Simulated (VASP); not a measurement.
## RuS: single point with LDA+U

RuS:

```
Ru S
1.0
     3.36897    0.00000    0.00000
    -1.68448    2.91761    0.00000
     0.00000    0.00000    3.28795
Ru S
1 1
Direct
  0.00000 0.00000 0.00000
  0.66667 0.33333 0.50000
```

```json
{
  "Program": "VASP 6.6.1",
  "Task": "single point",
  "Functional": "LDA",
  "Potentials or basis": "VASP PAW LDA potentials, release 64 (Ru_pv, S)",
  "Cutoff": "500 eV",
  "k mesh": "6 × 6 × 6",
  "Occupations": "gaussian, width 0.05 eV",
  "Spin": "collinear spin, ferromagnetic start",
  "Starting moments": "[-0.24, 0.0] μB",
  "Hubbard terms": "Ru d U = 5.0 eV"
}
```

```
Pressure                                              : -12.8 GPa
Net moment                                            : -2.34 μB per cell
Site moments                                          : Ru -2.22; S -0.08 μB
Valence electrons inside the program's atomic spheres : Ru 12.45; S 3.61
```

Stress tensor (GPa, compression positive):
```
-12.27   0.00   0.00
  0.00 -12.27   0.00
  0.00   0.00 -13.97
```

Levels at points of the mesh, in eV from the Fermi level:
Spin up:
```
           k point  band 7  band 8  band 9  band 10  band 11  band 12
(0.00, 0.00, 0.00)   -2.68   -2.39    0.06     0.06     1.51     1.51
(0.50, 0.00, 0.00)   -3.12   -2.59   -0.35     0.42     1.18     2.50
(0.00, 0.00, 0.50)   -3.15   -1.65   -1.65     1.15     1.15     1.29
(0.50, 0.00, 0.50)   -4.57   -1.28    0.22     1.38     1.76     3.28
```
Spin down:
```csv
k point,band 9,band 10,band 11,band 12,band 13,band 14
"(0.00, 0.00, 0.00)",-3.20,-2.82,0.21,0.21,2.27,7.03
"(0.50, 0.00, 0.00)",-3.50,-2.25,-2.02,0.91,4.17,6.80
"(0.00, 0.00, 0.50)",-4.15,-3.16,-0.10,-0.10,5.62,6.96
"(0.50, 0.00, 0.50)",-2.64,-2.49,-1.19,1.49,2.18,5.27
```

Eigenvalues of the final occupation matrices:
```
    site  spin  trace               eigenvalues
site 1 d     1   1.94  0.21 0.35 0.35 0.52 0.52
site 1 d     2   4.13  0.77 0.77 0.85 0.85 0.89
```

It took 52 s on 1 thread of Intel(R) Xeon(R) Processor (Emerald Rapids), on a shared host, peak memory 0.16 GiB.

Caveat: the cell stands under tension; an empty level that is flat over the whole mesh can mark a ghost state of the potentials, or a narrow d or f band. The state reached can hang on the start; a lower one may exist.
